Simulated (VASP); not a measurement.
SnO, 4 atoms in the cell. The typed cell holds 4 atoms: a = 3.343 Å, b = 5.641 Å, c = 4.243 Å, α = 89.17°, β = 89.96°, γ = 90.22°.  This cell differs from its parent crystal: atoms moved at random and the cell strained at random.

```yaml
Program: VASP 6.6.1
Task: single point
Functional: PBEsol
Potentials_or_basis: VASP PAW PBE potentials, release 64 (Sn_d, O)
Cutoff: 520 eV
k_mesh: 8 × 6 × 6
Occupations: gaussian, width 0.05 eV
Spin: no spin polarisation
Dipole_correction: no
Further_INCAR_settings: ALGO = Normal; EDIFF = 1e-06; NBANDS = 28
```

Potentials or basis: VASP PAW PBE potentials, release 64 (Sn_d, O).

The run is started by

```console
$ cat potpaw_PBE.64/Sn_d/POTCAR potpaw_PBE.64/O/POTCAR > POTCAR
$ mpirun -np 1 vasp_std > vasp.out
```

Hardware: 1 thread of Intel(R) Xeon(R) Platinum 8259CL CPU @ 2.50GHz (Skylake/Cascade Lake) (shared host).

Estimate the wall time of this run.

It took 4.1 min on 1 thread of Intel(R) Xeon(R) Platinum 8259CL CPU @ 2.50GHz (Skylake/Cascade Lake) (shared host), peak memory 0.38 GiB. Counts: scf iterations 14, k points 148.
